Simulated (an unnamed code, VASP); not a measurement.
## CdO: VASP beside the unnamed code

```
Cd O
1.0
     0.00000    2.35300    2.35300
     2.35300    0.00000    2.35300
     2.35300    2.35300    0.00000
Cd O
1 1
Direct
  0.00000 0.00000 0.00000
  0.50000 0.50000 0.50000
```

Alike in both runs: task single point; functional r2SCAN; k mesh 6 × 6 × 6; occupations methfessel-paxton of order 1, width 0.001 eV; no spin polarisation.

|  | VASP | unnamed code |
| --- | --- | --- |
| version | VASP 6.6.1 | unnamed code |
| potentials or method | VASP PAW PBE potentials, release 64 (Cd_sv_GW, O) | plane waves |
| plane-wave cutoff (eV) | 770 | 500 |
| valence electrons in the cell | 26 | 26 |

|  | VASP | unnamed code | unnamed code less VASP |
| --- | --- | --- | --- |
| gap on the k mesh at the Fermi level (eV) | 0.10 | 0.09 | -0.006 |
| pressure (GPa) | -0.4 | 0.0 | +0.38 |

VASP's potentials were made for PBE, not for r2SCAN. With one functional, cell and mesh, what is left measures potentials, basis and numerics.

Cost of the runs:

- unnamed code: 0.66 s of wall time on 4 threads of an Arm Neoverse V1, started by `dft run input.yaml --threads 4 --pin off --max-ram 3686MiB --backend cpu --events-out ev --progress --plain --runs-dir out`.

Each run was timed once on a shared host, so it is rough. A run may also have computed things that aren't shown. The unnamed code was a development build.
